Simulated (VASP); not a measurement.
Set up this calculation in VASP 6.6.1, as the native input.

- Task: relaxation of cell and atoms
- Functional: PBE
- Potentials or basis: VASP PAW PBE potentials, release 64 (Al)
- Cutoff: 500 eV
- k mesh: 26 × 26 × 26
- Occupations: gaussian, width 0.1 eV
- Spin: no spin polarisation
- Dipole correction: no
- Further INCAR settings: ALGO = Normal; EDIFF = 1e-07; IBRION = 2; EDIFFG = -0.01; NSW = 100; ISIF = 3

The structure of Al lies in POSCAR:

```
Al
1.0
   -1.4580834592      1.4580834592      4.4451641473
    1.4580834592     -1.4580834592      4.4451641473
    1.4580834592      1.4580834592     -4.4451641473
Al
2
Direct
    0.3525816241      0.3525816241      0.0000000000
    0.6474183759      0.6474183759      0.0000000000
```

The cell was generated, and may not be a known phase.

One way to write it, as run:

INCAR

```
PREC = Accurate
ENCUT = 500
EDIFF = 1E-7
ISMEAR = 0
SIGMA = 0.1
LREAL = False
LASPH = True
NELM = 120
ALGO = Normal
ISIF = 3
LWAVE = False
LCHARG = False
GGA = PE
IBRION = 2
NSW = 100
EDIFFG = -0.01
GGA_COMPAT = False
NELMIN = 4
```

KPOINTS

```
regular mesh
0
Gamma
  26 26 26
```

Potentials or basis: VASP PAW PBE potentials, release 64 (Al).

Launch:

```sh
$ cat potpaw_PBE.64/Al/POTCAR > POTCAR
$ mpirun -np 1 vasp_std > vasp.out
```

It gave:

The relaxed volume is 18.67 Å³/atom. The relaxed cell is a = 5.084 Å, b = 5.084 Å, c = 5.084 Å, α = 147.72°, β = 147.72°, γ = 46.29° and the space group after relaxing (to 0.1 Å) is I4/mmm (No. 139). The energy gained by relaxing is 12.0 meV/atom, the ionic steps are 11 and the pressure after relaxing is 0.0 GPa. The largest force after relaxing is 0.007 eV/Å and the band gap on the k mesh is zero (bands 3 and 4 overlap by 5.37 eV).

Run time: 16 min on 1 thread of Intel(R) Xeon(R) 6975P-C (Granite Rapids), on a shared host, peak memory 0.45 GiB.
